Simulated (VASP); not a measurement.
**HgSe: single point with PBE+D3(BJ)**

HgSe, a slab with vacuum:

```xyz
2
Lattice="4.4298 0.0000 0.0000 -2.2149 3.8363 0.0000 0.0000 0.0000 28.0000" Properties=species:S:1:pos:R:3 pbc="T T T"
Hg    0.0000    2.5575   14.2041
Se    2.2149    1.2788   13.7959
```

```yaml
Program: VASP 6.6.1
Task: single point
Functional: PBE
Dispersion: D3(BJ)
Potentials_or_basis: VASP PAW PBE potentials, release 64 (Hg, Se)
Cutoff: 400 eV
k_mesh: 12 × 12 × 1
Occupations: gaussian, width 0.1 eV
Spin: no spin polarisation
```

The largest force is 0.023 eV/Å. The band gap on the k mesh is zero (filled and empty bands touch) and the dispersion energy per atom is -0.141 eV.

Forces on the atoms (eV/Å):
```
Hg   0.000  0.000  0.023
Se   0.000  0.000 -0.023
```

Levels at points of the mesh, in eV from the Fermi level:
```tsv
k point	band 7	band 8	band 9	band 10	band 11	band 12
(0.00, 0.00, 0.00)	-1.99	-0.08	-0.02	-0.02	4.27	5.21
(0.50, 0.00, 0.00)	-4.60	-1.53	-0.72	2.28	3.95	6.57
```

Wall time 3.2 min on 1 thread of Intel Xeon 8481C, with other jobs on the host, peak memory 0.49 GiB.

Caveat: spin-orbit coupling is left out, which moves the levels of the heavy elements.
